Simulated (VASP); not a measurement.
# Ti2H3 (P-3m1) in VASP: further runs

Ti2H3 is run at these levels: PBE; tasks: single point, relaxation of cell and atoms.

Program: VASP 6.6.1. These are calculated values, not measurements. Logs are shortened: lines on timing, memory, paths and dates and some standing lists are left out, and cuts for length are marked.

### Step 1. The cell of the first run

The structure is trigonal, space group P-3m1 (No. 164). Conventional cell: a = 3.004 Å, b = 3.004 Å, c = 5.149 Å, α = 90.00°, β = 90.00°, γ = 120.00°. Ti (site symmetry 3m) has 7 H at 1.90 to 2.12 Å within 2.5 Å. H (site symmetry -3m) has 6 Ti at 2.12 Å and 6 H at 2.64 Å within 2.8 Å. Within 2.5 Å of H (site symmetry 3m) lie 4 Ti at 1.90 to 1.93 Å and 3 H at 2.09 Å.

### Step 2. Single point, PBE

INCAR

```
PREC = Accurate
ENCUT = 520
EDIFF = 1E-6
ISMEAR = 0
SIGMA = 0.1
LREAL = F
LASPH = T
NELM = 100
ALGO = Normal
ISIF = 2
LWAVE = F
LCHARG = F
GGA = PE
NBANDS = 22
```

KPOINTS

```
regular mesh
0
Gamma
  6 6 4
```

POSCAR

```
Ti2H3
1.0
    3.0042602137      0.0000000000      0.0000000000
   -1.5021301069      2.6017656647      0.0000000000
    0.0000000000      0.0000000000      5.1490597124
Ti H
2 3
Direct
    0.3333333333      0.6666666667      0.2370893220
    0.6666666667      0.3333333333      0.7629106780
    0.0000000000      0.0000000000      0.0000000000
    0.3333333333      0.6666666667      0.6127585671
    0.6666666667      0.3333333333      0.3872414329
```

Potentials or basis: VASP PAW PBE potentials, release 64 (Ti_sv, H).

The run is started by

```bash
$ cat potpaw_PBE.64/Ti_sv/POTCAR potpaw_PBE.64/H/POTCAR > POTCAR
$ mpirun -np 1 vasp_std > vasp.out
```

OUTCAR:

```text
PREC = Accurate
   ENCUT = 520
   EDIFF = 1E-6
   ISMEAR = 0
   LREAL = F
   LASPH = T
   NELM = 100
   ISIF = 2
   GGA = PE

 ion  position               nearest neighbor table
   1  0.333  0.667  0.237-   5 1.90   5 1.90   5 1.90
   2  0.667  0.333  0.763-   4 1.90   4 1.90   4 1.90
   3  0.000  0.000  0.000-
   4  0.333  0.667  0.613-   2 1.90   2 1.90   2 1.90
   5  0.667  0.333  0.387-   1 1.90   1 1.90   1 1.90

  LATTYP: Found a hexagonal cell.
 ALAT       =     3.0042602137
 C/A-ratio  =     1.7139193499

  Lattice vectors:

 A1 = (   3.0042602137,   0.0000000000,   0.0000000000)
 A2 = (  -1.5021301069,   2.6017656647,   0.0000000000)
 A3 = (   0.0000000000,   0.0000000000,   5.1490597124)

Analysis of symmetry for initial positions (statically):
=====================================================================
 Subroutine PRICEL returns:
 Original cell was already a primitive cell.

 Routine SETGRP: Setting up the symmetry group for a
 hexagonal supercell.

 Subroutine GETGRP returns: Found 12 space group operations
 (whereof 12 operations were pure point group operations)
 out of a pool of 24 trial point group operations.

The static configuration has the point symmetry D_3d.

Analysis of symmetry for dynamics (positions and initial velocities):
=====================================================================
 Subroutine PRICEL returns:
 Original cell was already a primitive cell.

 Routine SETGRP: Setting up the symmetry group for a
 hexagonal supercell.

 Subroutine GETGRP returns: Found 12 space group operations
 (whereof 12 operations were pure point group operations)
 out of a pool of 24 trial point group operations.

The dynamic configuration has the point symmetry D_3d.

 Subroutine INISYM returns: Found 12 space group operations
 (whereof 12 operations are pure point group operations),
 and found     1 'primitive' translations

----------------------------------------------------------------------------------------

[... 90 lines left out ...]
   ICHARG =      2    charge: 1-file 2-atom 10-const
   ISPIN  =      1    spin polarized calculation?
   LNONCOLLINEAR =      F non collinear calculations
   LSORBIT =      F    spin-orbit coupling
   LASPH  =      T    aspherical Exc in radial PAW
   ENCUT  =  520.0 eV  38.22 Ry    6.18 a.u.   5.59  5.59  9.57*2*pi/ulx,y,z
   NELM   =    100;   NELMIN=  2; NELMDL= -5     # of ELM steps
   EDIFF  = 0.1E-05   stopping-criterion for ELM
   LREAL  =      F    real-space projection
   EDIFFG = 0.1E-04   stopping-criterion for IOM
   NSW    =      0    number of steps for IOM
   IBRION =     -1    ionic relax: 0-MD 1-quasi-New 2-CG
   NFREE  =      0    steps in history (QN), initial steepest desc. (CG)
   ISIF   =      2    stress and relaxation
   ISYM   =      2    0-nonsym 1-usesym 2-fastsym
   POTIM  = 0.5000    time-step for ionic-motion
   TEBEG  =    0.0;   TEEND  =   0.0 temperature during run
   PSTRESS=    0.0 pullay stress
   NELECT =      27.0000    total number of electrons
   NUPDOWN=      -1.0000    fix difference up-down
   EMIN   =  10.00;   EMAX   =-10.00  energy-range for DOS
   EFERMI =   0.00;   METHOD = LEGACY
   ISMEAR =     0;   SIGMA  =   0.10  broadening in eV -4-tet -1-fermi 0-gaus
   EFERMI_NEDOS =   21; number of points for ismear=-14 and -15
   IALGO  =     38    algorithm
   IMIX   =      4    mixing-type and parameters
     AMIX     =   0.40;   BMIX     =  1.00
     AMIX_MAG =   1.60;   BMIX_MAG =  1.00
  volume/ion in A,a.u.               =       8.05        54.32
  Fermi-wavevector in a.u.,A,eV,Ry     =   1.433128  2.708219 27.944391  2.053855
  Thomas-Fermi vector in A             =   2.552680
   LORBIT       =      0    0 simple, 1 ext, 2 COOP (PROOUT), +10 PAW based schemes
   GGA     = PE    functional components
   LHFCALC =     F    Hartree Fock is set to
   AEXX    =    0.0000 exact exchange contribution
   IVDW    =     0    specifies the selected vdW correction
   LEPSILON=     F    determine dielectric tensor
   LRPA    =     F    only Hartree local field effects (RPA)
 non-spin polarized calculation
 Gauss-broadening in eV      SIGMA  =   0.10
  energy-cutoff  :      520.00
  volume of cell :       40.25
 maximum number of plane-waves:      1123
 NGX is ok and might be reduce to    24
   NGX = 11   NGY = 11   NGZ = 19

 number of electron      27.0000013 magnetization

 Free energy of the ion-electron system (eV)
  ---------------------------------------------------
  ext. energy  EPLUGINS =         0.00000000
  ---------------------------------------------------
  free energy    TOTEN  =       -27.77813831 eV

  energy without entropy =      -27.76481490  energy(sigma->0) =      -27.77147660

 E-fermi :   8.0112     XC(G=0): -11.6758

 val. band max:        7.9696361288   @ k =   0.3333   0.1667   0.0000
 cond. band min:       8.0364615441   @ k =   0.1667   0.0000   0.5000
 fundamental gap:      0.0668254153
 Fermi energy:         8.0111695794

 k-point     1 :       0.0000    0.0000    0.0000
  band No.  band energies     occupation
      1     -48.8593      2.00000
      2     -48.7935      2.00000
      3     -25.3210      2.00000
      4     -24.9252      2.00000
      5     -24.9252      2.00000
      6     -24.8782      2.00000
[... 589 lines left out ...]
     21      12.7767      0.00000
     22      14.8340      0.00000

------------------------ aborting loop because EDIFF is reached ----------------------------------------

  FORCE on cell =-STRESS in cart. coord.  units (eV):
  Direction    XX          YY          ZZ          XY          YZ          ZX
  --------------------------------------------------------------------------------------
  -------------------------------------------------------------------------------------
  Total       -0.1046955     -0.1046955      0.0402119      0.0000000     -0.0000000      0.0000000
  in kB       -4.1677806     -4.1677806      1.6007811      0.0000000     -0.0000000      0.0000000
  external PRESSURE =      -2.2449267 kB  Pullay stress =       0.0000000 kB

 VOLUME and BASIS-vectors are now :
 -----------------------------------------------------------------------------
  energy-cutoff  :      520.00
  volume of cell :       40.25
      direct lattice vectors                 reciprocal lattice vectors
     3.004260214  0.000000000  0.000000000     0.332860648  0.192177184  0.000000000
    -1.502130107  2.601765665  0.000000000     0.000000000  0.384354369  0.000000000
     0.000000000  0.000000000  5.149059712     0.000000000  0.000000000  0.194210216

 POSITION                                       TOTAL-FORCE (eV/Angst)
 -----------------------------------------------------------------------------------
     -0.00000      1.73451      1.22079        -0.000000      0.000000     -0.037935
      1.50213      0.86726      3.92827         0.000000      0.000000      0.037935
      0.00000      0.00000      0.00000        -0.000000      0.000000      0.000000
     -0.00000      1.73451      3.15513        -0.000000      0.000000      0.012040
      1.50213      0.86726      1.99393        -0.000000     -0.000000     -0.012040
 -----------------------------------------------------------------------------------
    total drift:                                0.000000     -0.000000      0.000000

  FREE ENERGIE OF THE ION-ELECTRON SYSTEM (eV)
  ---------------------------------------------------
  free  energy   TOTEN  =       -27.7781383092 eV

  energy  without entropy=      -27.7648148951  energy(sigma->0) =      -27.77147660
```

OSZICAR:

```text
N       E                     dE             d eps       ncg     rms          rms(c)
DAV:   1     0.281963017777E+03    0.28196E+03   -0.13153E+04  1056   0.143E+03
DAV:   2    -0.594509983886E+00   -0.28256E+03   -0.27517E+03  1086   0.431E+02
DAV:   3    -0.304457940296E+02   -0.29851E+02   -0.29542E+02  1928   0.118E+02
DAV:   4    -0.318502646834E+02   -0.14045E+01   -0.14017E+01  1336   0.254E+01
DAV:   5    -0.319121420430E+02   -0.61877E-01   -0.61874E-01  1552   0.391E+00    0.171E+01
DAV:   6    -0.278711560582E+02    0.40410E+01   -0.12158E+01  1330   0.346E+01    0.353E+00
DAV:   7    -0.277821090028E+02    0.89047E-01   -0.12146E+00  1564   0.605E+00    0.198E+00
DAV:   8    -0.277746517937E+02    0.74572E-02   -0.10216E-01  1344   0.327E+00    0.899E-01
DAV:   9    -0.277781818016E+02   -0.35300E-02   -0.18892E-02  1494   0.101E+00    0.199E-01
DAV:  10    -0.277781203658E+02    0.61436E-04   -0.24782E-03  1342   0.427E-01    0.510E-02
DAV:  11    -0.277781453300E+02   -0.24964E-04   -0.12884E-04  1450   0.104E-01    0.152E-02
DAV:  12    -0.277781397868E+02    0.55432E-05   -0.91819E-06  1320   0.232E-02    0.518E-03
DAV:  13    -0.277781382158E+02    0.15710E-05   -0.15963E-06  1030   0.158E-02    0.148E-03
DAV:  14    -0.277781383092E+02   -0.93401E-07   -0.19474E-07   852   0.403E-03
   1 F= -.27778138E+02 E0= -.27771477E+02  d E =-.133234E-01
```

It took 40 s on 1 thread of Intel Xeon 8259CL, shared host; peak memory 0.16 GiB.

Results:

| Quantity | Value |
| --- | --- |
| Free energy | -27.7781 eV |
| Pressure | -0.2 GPa |
| Largest force | 0.038 eV/Å |
| Band gap on the k mesh | zero (an odd number of electrons rules out a gap without spin polarisation) |

Forces on the atoms (eV/Å):
```
Ti   0.000  0.000 -0.038
Ti   0.000  0.000  0.038
H    0.000  0.000  0.000
H    0.000  0.000  0.012
H    0.000  0.000 -0.012
```

Levels at points of the mesh, in eV from the Fermi level:
```
           k point  band 10  band 11  band 12  band 13  band 14  band 15  band 16  band 17
(0.00, 0.00, 0.00)    -5.45    -5.43     0.12     0.38     0.38     0.80     0.80     1.53
(0.50, 0.00, 0.00)    -6.11    -5.01    -2.04    -1.01     0.35     0.39     2.82     2.98
(0.00, 0.00, 0.50)    -8.25    -3.08    -1.31     0.28     0.28     0.54     0.54     2.19
(0.50, 0.00, 0.50)    -5.14    -5.09    -2.76    -1.10     0.33     1.22     1.54     2.76
```

Caveat: the k points lie up to 0.40 Å⁻¹ apart, too coarse for converged energies and pressures of a metal.

### Step 3. Relaxation of cell and atoms, PBE

This run uses another cell than the first one, of 8.11 Å³/atom.

INCAR

```
SYSTEM = Ti2H3
PREC = Accurate ; ENCUT = 600
EDIFF = 1E-6 ; ISMEAR = 0
SIGMA = 0.1 ; LREAL = .False.
LASPH = .True. ; NELM = 80
ALGO = Normal ; ISIF = 3
LWAVE = .False. ; LCHARG = .False.
GGA = PE ; IBRION = 2
NSW = 90 ; EDIFFG = -0.04
```

KPOINTS

```
Automatic mesh
0
Gamma
  6 6 4
  0 0 0
```

POSCAR

```
Ti2H3
1.0
    3.3853769325      0.0000000000      0.0000000000
   -1.6926884663      2.9318224249      0.0000000000
    0.0000000000      0.0000000000      4.0875304462
Ti H
2 3
Direct
    0.3333333333      0.6666666667      0.1380000000
    0.6666666667      0.3333333333      0.8620000000
    0.0000000000      0.0000000000      0.0000000000
    0.3333333333      0.6666666667      0.6250000000
    0.6666666667      0.3333333333      0.3750000000
```

Potentials or basis: VASP PAW PBE potentials, release 64 (Ti_sv, H).

The run is started by

```bash
$ cat potpaw_PBE.64/Ti_sv/POTCAR potpaw_PBE.64/H/POTCAR > POTCAR
$ mpirun -np 1 vasp_std > vasp.out
```

Wall time 10 min (1 thread of Intel Xeon 8259CL, shared host); peak memory 0.19 GiB.

It converged, with:

```yaml
Free_energy: -27.7670 eV
Relaxed_volume: 8.04 Å³/atom
Relaxed_cell: a = 3.009 Å, b = 3.009 Å, c = 5.128 Å, α = 90.00°, β = 90.00°, γ = 120.00°
Space_group_after_relaxing_to_0.1_Å: P-3m1 (No. 164)
Energy_gained_by_relaxing: 795.4 meV/atom
Ionic_steps: 22
Pressure_after_relaxing: -0.2 GPa
Largest_force_after_relaxing: 0.034 eV/Å
Band_gap_on_the_k_mesh: zero (an odd number of electrons rules out a gap without spin polarisation)
```

Forces in eV/Å, atoms in the order of the input:
```
Ti   0.000  0.000  0.034
Ti   0.000  0.000 -0.034
H    0.000  0.000  0.000
H    0.000  0.000 -0.013
H    0.000  0.000  0.013
```

Stress tensor (GPa, compression positive):
```
-0.52  0.00  0.00
 0.00 -0.52  0.00
 0.00  0.00  0.35
```

Step by step:
```csv
step,energy change (eV),largest force (eV/Å),pressure (GPa),volume (Å³)
1,0.0000,6.1451,18.10,40.57
2,-2.3617,1.3401,-8.40,46.19
3,-2.3789,1.3339,-9.37,46.65
4,-3.0605,0.5152,-6.98,43.86
5,-3.3437,0.3510,-1.70,41.47
6,-3.3647,0.4983,0.75,40.70
7,-3.3652,0.5302,1.24,40.57
8,-3.4578,0.5203,-0.03,40.89
9,-3.5844,0.8979,-1.58,41.60
10,-3.6357,0.8975,-1.41,41.59
11,-3.7090,0.8429,-0.82,41.52
12,-3.6659,0.6443,1.88,41.14
13,-3.7273,0.7795,-0.27,41.44
14,-3.7892,0.7126,-1.05,41.39
15,-3.9228,0.4306,-2.47,41.21
16,-3.7142,2.0173,0.13,40.83
17,-3.9429,0.3069,-2.59,41.15
18,-3.9484,0.5063,-2.60,41.09
19,-3.9718,0.2259,0.59,40.02
20,-3.9718,0.2391,0.45,40.06
21,-3.9771,0.0462,-0.20,40.22
22,-3.9771,0.0341,-0.23,40.22
```

Final structure:
```yaml
crystal:
  lattice:
    - [3.00928, 0.00000, 0.00000]
    - [-1.50464, 2.60611, 0.00000]
    - [0.00000, 0.00000, 5.12789]
  atoms:
    - { symbol: Ti, position: [0.33333, 0.66667, 0.23635] }
    - { symbol: Ti, position: [0.66667, 0.33333, 0.76365] }
    - { symbol: H, position: [0.00000, 0.00000, 0.00000] }
    - { symbol: H, position: [0.33333, 0.66667, 0.61419] }
    - { symbol: H, position: [0.66667, 0.33333, 0.38581] }
```

Levels at points of the mesh, in eV from the Fermi level:
| k point | band 9 | band 10 | band 11 | band 12 | band 13 | band 14 | band 15 | band 16 | band 17 |
| --- | --- | --- | --- | --- | --- | --- | --- | --- | --- |
| (0.00, 0.00, 0.00) | -9.90 | -5.47 | -5.39 | 0.17 | 0.36 | 0.36 | 0.79 | 0.79 | 1.51 |
| (0.50, 0.00, 0.00) | -6.40 | -6.13 | -5.02 | -2.03 | -1.00 | 0.36 | 0.38 | 2.83 | 2.96 |
| (0.00, 0.00, 0.50) | -8.66 | -8.26 | -3.04 | -1.30 | 0.26 | 0.26 | 0.53 | 0.53 | 2.19 |
| (0.50, 0.00, 0.50) | -6.77 | -5.16 | -5.09 | -2.76 | -1.10 | 0.34 | 1.20 | 1.55 | 2.76 |

Caveat: the k points lie up to 0.40 Å⁻¹ apart in the final cell, too coarse for converged energies and pressures of a metal; a cell axis changed by over 15 % at a fixed basis, so the end point is rough.
